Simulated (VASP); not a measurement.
# Li2AlO (P4/nmm) in VASP: notebook

The runs below take Li2AlO through single point, with PBE.

All numbers are computed with VASP 6.6.1; they aren't measurements. Logs are shortened: lines on timing, memory, paths and dates and some standing lists are left out, and cuts for length are marked.

### Step 1. The cell of the first run

The structure is tetragonal, space group P4/nmm (No. 129). The conventional cell has a = 4.189 Å, b = 4.189 Å, c = 6.469 Å, α = 90.00°, β = 90.00°, γ = 90.00°. Li (site symmetry 4mm) has 1 O at 1.91 Å within 2.5 Å. Within 3.0 Å of Li (site symmetry -4m2) lie 4 O at 2.10 Å and 8 Li at 2.78 to 2.96 Å and 4 Al at 2.80 Å. Al (site symmetry 4mm) has 1 O at 1.78 Å within 2.4 Å. Within 2.4 Å of O (site symmetry 4mm) lie 1 Al at 1.78 Å and 5 Li at 1.91 to 2.10 Å.

The cell was generated, and may not be a known phase.

### Step 2. Single point, PBE

Contents of INCAR:

```
PREC = Accurate
ENCUT = 750
EDIFF = 1E-6
ISMEAR = 0
SIGMA = 0.2
LREAL = F
LASPH = T
NELM = 120
ALGO = Normal
ISIF = 2
LWAVE = F
LCHARG = F
GGA = PE
NBANDS = 25
GGA_COMPAT = F
```

Contents of KPOINTS:

```
regular mesh
0
Gamma
  5 5 3
```

Contents of POSCAR:

```
Li2AlO
1.0
    4.1889230057      0.0000000000      0.0000000000
    0.0000000000      4.1889230057      0.0000000000
    0.0000000000      0.0000000000      6.4685027841
Li Al O
4 2 2
Direct
    0.0000000000      0.5000000000      0.7181054662
    0.5000000000      0.0000000000      0.2818945338
    0.0000000000      0.0000000000      0.0000000000
    0.5000000000      0.5000000000      0.0000000000
    0.0000000000      0.5000000000      0.2873731603
    0.5000000000      0.0000000000      0.7126268397
    0.5000000000      0.0000000000     -0.0128748990
    0.0000000000      0.5000000000      1.0128748990
```

Potentials or basis: VASP PAW PBE potentials, release 64 (Li_sv, Al, O).

Started as:

```console
> cat potpaw_PBE.64/Li_sv/POTCAR potpaw_PBE.64/Al/POTCAR potpaw_PBE.64/O/POTCAR > POTCAR
> mpirun -np 1 vasp_std > vasp.out
```

OUTCAR:

```text
PREC = Accurate
   ENCUT = 750
   EDIFF = 1E-6
   ISMEAR = 0
   LREAL = F
   LASPH = T
   NELM = 120
   ISIF = 2
   GGA = PE

 ion  position               nearest neighbor table
   1  0.000  0.500  0.718-   8 1.91   5 2.79   6 2.96   6 2.96   6 2.96   6 2.96
   2  0.500  0.000  0.282-   7 1.91   6 2.79   5 2.96   5 2.96   5 2.96   5 2.96
   3  0.000  0.000  0.000-   7 2.10   8 2.10   8 2.10   7 2.10   5 2.80   5 2.80   6 2.80   6 2.80

   4  0.500  0.500  0.000-   7 2.10   8 2.10   7 2.10   8 2.10   6 2.80   5 2.80   5 2.80   6 2.80

   5  0.000  0.500  0.287-   8 1.78   1 2.79   4 2.80   3 2.80   3 2.80   4 2.80   2 2.96   2 2.96
                             2 2.96   2 2.96
   6  0.500  0.000  0.713-   7 1.78   2 2.79   4 2.80   3 2.80   4 2.80   3 2.80   1 2.96   1 2.96
                             1 2.96   1 2.96
   7  0.500  0.000  0.987-   6 1.78   2 1.91   4 2.10   3 2.10   4 2.10   3 2.10
   8  0.000  0.500  0.013-   5 1.78   1 1.91   4 2.10   3 2.10   3 2.10   4 2.10

  LATTYP: Found a simple tetragonal cell.
 ALAT       =     4.1889230057
 C/A-ratio  =     1.5441923318

  Lattice vectors:

 A1 = (   4.1889230057,   0.0000000000,   0.0000000000)
 A2 = (   0.0000000000,   4.1889230057,   0.0000000000)
 A3 = (   0.0000000000,   0.0000000000,   6.4685027841)

Analysis of symmetry for initial positions (statically):
=====================================================================
 Subroutine PRICEL returns:
 Original cell was already a primitive cell.

 Routine SETGRP: Setting up the symmetry group for a
 simple tetragonal supercell.

 Subroutine GETGRP returns: Found 16 space group operations
 (whereof  8 operations were pure point group operations)
 out of a pool of 16 trial point group operations.

The static configuration has the point symmetry D_2d.
 The point group associated with its full space group is D_4h.

Analysis of symmetry for dynamics (positions and initial velocities):
=====================================================================
 Subroutine PRICEL returns:
 Original cell was already a primitive cell.

 Routine SETGRP: Setting up the symmetry group for a
 simple tetragonal supercell.

 Subroutine GETGRP returns: Found 16 space group operations
 (whereof  8 operations were pure point group operations)
 out of a pool of 16 trial point group operations.

The dynamic configuration has the point symmetry D_2d.
 The point group associated with its full space group is D_4h.

 Subroutine INISYM returns: Found 16 space group operations
 (whereof  8 operations are pure point group operations),
 and found     1 'primitive' translations

----------------------------------------------------------------------------------------

                                     Primitive cell

  volume of cell :     113.5033

  direct lattice vectors                    reciprocal lattice vectors
     4.188923006  0.000000000  0.000000000     0.238724846  0.000000000  0.000000000
     0.000000000  4.188923006  0.000000000     0.000000000  0.238724846  0.000000000
     0.000000000  0.000000000  6.468502784     0.000000000  0.000000000  0.154595280

  length of vectors
     4.188923006  4.188923006  6.468502784     0.238724846  0.238724846  0.154595280

  position of ions in fractional coordinates (direct lattice)
     0.000000000  0.500000000  0.718105466
     0.500000000  0.000000000  0.281894534
     0.000000000  0.000000000  0.000000000
     0.500000000  0.500000000  0.000000000
     0.000000000  0.500000000  0.287373160
     0.500000000  0.000000000  0.712626840
     0.500000000  0.000000000  0.987125101
     0.000000000  0.500000000  0.012874899

  ion indices of the primitive-cell ions
   primitive index   ion index
                 1           1
                 2           2
                 3           3
                 4           4
                 5           5
                 6           6
                 7           7
                 8           8

----------------------------------------------------------------------------------------

 KPOINTS: regular mesh

Automatic generation of k-mesh.
 Grid dimensions read from file:
 generate k-points for:    5    5    3

 Generating k-lattice:

  Cartesian coordinates                     Fractional coordinates (reciprocal lattice)
     0.047744969  0.000000000  0.000000000     0.200000000  0.000000000  0.000000000
     0.000000000  0.047744969  0.000000000     0.000000000  0.200000000  0.000000000
     0.000000000  0.000000000  0.051531760     0.000000000  0.000000000  0.333333333

  Length of vectors
     0.047744969  0.047744969  0.051531760

  Shift w.r.t. Gamma in fractional coordinates (k-lattice)
     0.000000000  0.000000000  0.000000000

 Subroutine IBZKPT returns following result:
 ===========================================

 Found     12 irreducible k-points:

 Following reciprocal coordinates:
            Coordinates               Weight
  0.000000  0.000000  0.000000      1.000000
  0.200000  0.000000  0.000000      4.000000
  0.400000  0.000000  0.000000      4.000000
  0.200000  0.200000  0.000000      4.000000
  0.400000  0.200000  0.000000      8.000000
  0.400000  0.400000  0.000000      4.000000
  0.000000  0.000000  0.333333      2.000000
  0.200000  0.000000  0.333333      8.000000
  0.400000  0.000000  0.333333      8.000000
  0.200000  0.200000  0.333333      8.000000
  0.400000  0.200000  0.333333     16.000000
  0.400000  0.400000  0.333333      8.000000
   k-points           NKPTS =     12   k-points in BZ     NKDIM =     12   number of bands    NBANDS=     25
   number of dos      NEDOS =    301   number of ions     NIONS =      8
   total plane-waves  NPLWV =  96000
   dimension x,y,z NGX =    40 NGY =   40 NGZ =   60
   dimension x,y,z NGXF=    80 NGYF=   80 NGZF=  120
   ions per type =               4   2   2
   NGX,Y,Z   is equivalent  to a cutoff of  15.87, 15.87, 15.42 a.u.
   NGXF,Y,Z  is equivalent  to a cutoff of  31.75, 31.75, 30.84 a.u.
 SYSTEM =  unknown system
   PREC   = accura    normal or accurate (medium, high low for compatibility)
   ISTART =      0    job   : 0-new  1-cont  2-samecut
   ICHARG =      2    charge: 1-file 2-atom 10-const
   ISPIN  =      1    spin polarized calculation?
   LNONCOLLINEAR =      F non collinear calculations
   LSORBIT =      F    spin-orbit coupling
   LASPH  =      T    aspherical Exc in radial PAW
   ENCUT  =  750.0 eV  55.12 Ry    7.42 a.u.   9.35  9.35 14.44*2*pi/ulx,y,z
   NELM   =    120;   NELMIN=  2; NELMDL= -5     # of ELM steps
   EDIFF  = 0.1E-05   stopping-criterion for ELM
   LREAL  =      F    real-space projection
   EDIFFG = 0.1E-04   stopping-criterion for IOM
   NSW    =      0    number of steps for IOM
   IBRION =     -1    ionic relax: 0-MD 1-quasi-New 2-CG
   NFREE  =      0    steps in history (QN), initial steepest desc. (CG)
   ISIF   =      2    stress and relaxation
   ISYM   =      2    0-nonsym 1-usesym 2-fastsym
   POTIM  = 0.5000    time-step for ionic-motion
   TEBEG  =    0.0;   TEEND  =   0.0 temperature during run
   PSTRESS=    0.0 pullay stress
   NELECT =      30.0000    total number of electrons
   NUPDOWN=      -1.0000    fix difference up-down
   EMIN   =  10.00;   EMAX   =-10.00  energy-range for DOS
   EFERMI =   0.00;   METHOD = LEGACY
   ISMEAR =     0;   SIGMA  =   0.20  broadening in eV -4-tet -1-fermi 0-gaus
   EFERMI_NEDOS =   21; number of points for ismear=-14 and -15
   IALGO  =     38    algorithm
   IMIX   =      4    mixing-type and parameters
     AMIX     =   0.40;   BMIX     =  1.00
     AMIX_MAG =   1.60;   BMIX_MAG =  1.00
  volume/ion in A,a.u.               =      14.19        95.74
  Fermi-wavevector in a.u.,A,eV,Ry     =   1.050620  1.985384 15.018148  1.103803
  Thomas-Fermi vector in A             =   2.185631
   LORBIT       =      0    0 simple, 1 ext, 2 COOP (PROOUT), +10 PAW based schemes
   GGA     = PE    functional components
   LHFCALC =     F    Hartree Fock is set to
   AEXX    =    0.0000 exact exchange contribution
   IVDW    =     0    specifies the selected vdW correction
   LEPSILON=     F    determine dielectric tensor
   LRPA    =     F    only Hartree local field effects (RPA)
 non-spin polarized calculation
 Gauss-broadening in eV      SIGMA  =   0.20
  energy-cutoff  :      750.00
  volume of cell :      113.50
 maximum number of plane-waves:      5321
 NGX is ok and might be reduce to    40

 number of electron      29.9999997 magnetization

 Free energy of the ion-electron system (eV)
  ---------------------------------------------------
  ext. energy  EPLUGINS =         0.00000000
  ---------------------------------------------------
  free energy    TOTEN  =       -33.51186143 eV

  energy without entropy =      -33.47584627  energy(sigma->0) =      -33.49385385

 E-fermi :   3.3527     XC(G=0):  -8.7579

 val. band max:        3.3279863366   @ k =   0.2000   0.0000   0.3333
 cond. band min:       3.5402657950   @ k =   0.4000   0.2000   0.0000
 fundamental gap:      0.2122794584
 Fermi energy:         3.3527245475

 k-point     1 :       0.0000    0.0000    0.0000
  band No.  band energies     occupation
      1     -42.8537      2.00000
      2     -42.8527      2.00000
      3     -42.2020      2.00000
      4     -42.1795      2.00000
      5     -15.5449      2.00000
      6     -14.9115      2.00000
[... 17 lines left out ...]
     24      12.1831      0.00000
     25      12.6793      0.00000

 k-point     2 :       0.2000    0.0000    0.0000
  band No.  band energies     occupation
      1     -42.8535      2.00000
      2     -42.8527      2.00000
      3     -42.1997      2.00000
      4     -42.1816      2.00000
      5     -15.4982      2.00000
      6     -14.9879      2.00000
[... 17 lines left out ...]
     24      10.9183      0.00000
     25      11.3046      0.00000
[... 250 lines left out ...]
     24      11.1789      0.00000
     25      11.4097      0.00000

 k-point    12 :       0.4000    0.4000    0.3333
  band No.  band energies     occupation
      1     -42.8527      2.00000
      2     -42.8527      2.00000
      3     -42.1914      2.00000
      4     -42.1892      2.00000
      5     -15.3196      2.00000
      6     -15.2602      2.00000
[... 17 lines left out ...]
     24      10.4734      0.00000
     25      12.5595      0.00000

------------------------ aborting loop because EDIFF is reached ----------------------------------------

  FORCE on cell =-STRESS in cart. coord.  units (eV):
  Direction    XX          YY          ZZ          XY          YZ          ZX
  --------------------------------------------------------------------------------------
  -------------------------------------------------------------------------------------
  Total       -0.0913864     -0.0913864     -0.0896528      0.0000000      0.0000000     -0.0000000
  in kB       -1.2899822     -1.2899822     -1.2655116      0.0000000      0.0000000     -0.0000000
  external PRESSURE =      -1.2818254 kB  Pullay stress =       0.0000000 kB

 VOLUME and BASIS-vectors are now :
 -----------------------------------------------------------------------------
  energy-cutoff  :      750.00
  volume of cell :      113.50
      direct lattice vectors                 reciprocal lattice vectors
     4.188923006  0.000000000  0.000000000     0.238724846  0.000000000  0.000000000
     0.000000000  4.188923006  0.000000000     0.000000000  0.238724846  0.000000000
     0.000000000  0.000000000  6.468502784     0.000000000  0.000000000  0.154595280

 POSITION                                       TOTAL-FORCE (eV/Angst)
 -----------------------------------------------------------------------------------
      0.00000      2.09446      4.64507        -0.000000     -0.000000      0.011282
      2.09446      0.00000      1.82344        -0.000000      0.000000     -0.011282
      0.00000      0.00000      0.00000        -0.000000      0.000000      0.000000
      2.09446      2.09446      0.00000        -0.000000     -0.000000      0.000000
      0.00000      2.09446      1.85887         0.000000      0.000000      0.031326
      2.09446      0.00000      4.60963        -0.000000     -0.000000     -0.031326
      2.09446      0.00000      6.38522         0.000000      0.000000      0.039808
      0.00000      2.09446      0.08328        -0.000000     -0.000000     -0.039808
 -----------------------------------------------------------------------------------
    total drift:                                0.000000      0.000000      0.000000

  FREE ENERGIE OF THE ION-ELECTRON SYSTEM (eV)
  ---------------------------------------------------
  free  energy   TOTEN  =       -33.5118614329 eV

  energy  without entropy=      -33.4758462737  energy(sigma->0) =      -33.49385385
```

Run time: 1.7 min. Hardware: 1 thread of Intel Xeon 8481C, shared host; peak memory 0.3 GiB.

Results:

- Free energy: -33.5119 eV
- Pressure: -0.1 GPa
- Largest force: 0.040 eV/Å
- Band gap on the k mesh: zero (bands 15 and 16 overlap by 2.26 eV)

Forces in eV/Å, atoms in the order of the input:
```
Li   0.000  0.000  0.011
Li   0.000  0.000 -0.011
Li   0.000  0.000  0.000
Li   0.000  0.000  0.000
Al   0.000  0.000  0.031
Al   0.000  0.000 -0.031
O    0.000  0.000  0.040
O    0.000  0.000 -0.040
```

Levels at points of the mesh, in eV from the Fermi level:
| k point | band 11 | band 12 | band 13 | band 14 | band 15 | band 16 | band 17 | band 18 | band 19 | band 20 |
| --- | --- | --- | --- | --- | --- | --- | --- | --- | --- | --- |
| (0.00, 0.00, 0.00) | -4.27 | -3.09 | -3.09 | -1.11 | 1.78 | 1.93 | 1.93 | 2.81 | 2.81 | 3.11 |

(Part 1 of 2 ends here.)

The gap in the log of VASP goes by the Fermi energy; the results here count the filled bands.